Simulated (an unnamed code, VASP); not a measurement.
## C: VASP beside the unnamed code

The input INCAR:

```
SYSTEM = C
PREC     = Accurate       ! precision mode
ENCUT    = 910            ! plane-wave cutoff, eV
EDIFF    = 1E-6           ! SCF threshold, eV
ISMEAR   = 0              ! smearing method
SIGMA    = 0.05           ! smearing width, eV
LREAL    = .False.        ! projectors in reciprocal space
LASPH    = .True.         ! aspherical terms in the spheres
NELM     = 120            ! most SCF steps
ALGO     = Normal         ! electronic algorithm
ISIF     = 2              ! what is computed and relaxed
LWAVE    = .False.        ! write WAVECAR
LCHARG   = .True.         ! write CHGCAR
LELF     = .True.         ! ELF
LVHAR    = .True.       
NBANDS   = 11             ! bands
GGA_COMPAT= .False.
```

The input KPOINTS:

```
Automatic mesh
0
Gamma
  12 12 12
  0 0 0
```

File POSCAR:

```
C
1.0
    0.0000000000      1.6956461643      1.8228196267
    1.6956461643      0.0000000000      1.8228196267
    1.6956461643      1.6956461643      0.0000000000
C
2
Direct
    0.5000000000      0.5000000000      0.5000000000
    0.7500000000      0.7500000000      0.7500000000
```

Input for the unnamed code:

```yaml
crystal:
  lattice:
    - [0.0, 1.6956461643, 1.8228196267]
    - [1.6956461643, 0.0, 1.8228196267]
    - [1.6956461643, 1.6956461643, 0.0]
  atoms:
    - { symbol: C, position: [0.5, 0.5, 0.5] }
    - { symbol: C, position: [0.75, 0.75, 0.75] }
basis:
  ecutwfc: 520.0
kpoints:
  mp_grid: { grid: [12, 12, 12] }
hamiltonian:
  xc: lda
  pseudopotentials: { kind: paw, paw: { folder: soft_1 } }
scf:
  occupations: { method: gaussian, width: 0.05 }
output:
  forces: true
  stress: true
  eigenvalues: true
```

Alike in both runs: task single point; functional LDA; k mesh 12 × 12 × 12; occupations gaussian, width 0.05 eV; no spin polarisation.

|  | VASP | unnamed code |
| --- | --- | --- |
| version | VASP 6.6.1 | unnamed code |
| potentials or method | VASP PAW LDA potentials, release 64 (C_h), cutoff 910 eV | scalar-relativistic, plane waves, PAW |
| valence electrons in the cell | 8 | 8 |

|  | VASP | unnamed code | unnamed code less VASP |
| --- | --- | --- | --- |
| gap on the k mesh at the Fermi level (eV) | 3.38 | 3.38 | +0.005 |
| least direct gap on the mesh (eV) | 5.10 | 5.10 | -0.003 |

LDA's correlation is that of Perdew and Zunger in VASP and of Perdew and Wang (1992) in the unnamed code.

Noted on VASP's run: the cutoff is short for stress, so the pressure is rough.

Run times:

- unnamed code: 1.2 s of wall time on 1 thread of an Arm Neoverse V2, started by `dft run input.yaml --threads 1 --pin off --max-ram 2048MiB --backend cpu --events-out ev --progress --plain --runs-dir out`.

Each run was timed once on a host shared with other jobs, which can slow it. A run may also have computed things that aren't shown. The unnamed code was a development build. These times show the scale of the cost.
